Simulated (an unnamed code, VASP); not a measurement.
Two plane-wave programs on Pb

```xyz
2
Lattice="0.0000 3.4765 3.4765 3.4765 0.0000 3.4765 3.4765 3.4765 0.0000" Properties=species:S:1:pos:R:3 pbc="T T T"
Pb    0.8691    0.8691    0.8691
Pb    6.0839    6.0839    6.0839
```

Alike in both runs: functional r2SCAN; k mesh 8 × 8 × 8; occupations fermi-dirac, width 0.1 eV; no spin polarisation.

The unnamed code relaxed the structure, and its values are those at the end. VASP's run is a single point on that final structure, the one shown.

|  | VASP | unnamed code |
| --- | --- | --- |
| version | VASP 6.6.1 | unnamed code |
| potentials or method | VASP PAW PBE potentials, release 64 (Pb_d) | plane waves (500 eV) with PAW, scalar-relativistic |
| plane-wave cutoff (eV) | 520 | 500 |
| valence electrons in the cell | 28 | 28 |

```tsv
	VASP	unnamed code	unnamed code less VASP
pressure (GPa)	0.0	0.0	+0.02
```

VASP's potentials were made for PBE, not for r2SCAN. With one functional, cell and mesh, what is left measures potentials, basis and numerics.

Neither program's run includes spin-orbit coupling.

Time and hardware:

|  | unnamed code | VASP |
| --- | --- | --- |
| wall time | 30 s | not given |
| run on | 1 thread | 1 core |
| processor | Intel Xeon Platinum 8259CL (Skylake/Cascade Lake) | AMD EPYC 9R45 (Zen 5) |
| launch command | `dft run input.yaml --threads 1 --pin off --max-ram 3584MiB --backend cpu --events-out ev --progress --plain --runs-dir out` | `mpirun -np 1 vasp_std > vasp.out` |

Each time is that of a single run on a shared host, so it is rough. The unnamed code's time covers its whole relaxation, of 4 steps. The unnamed code was a development build.
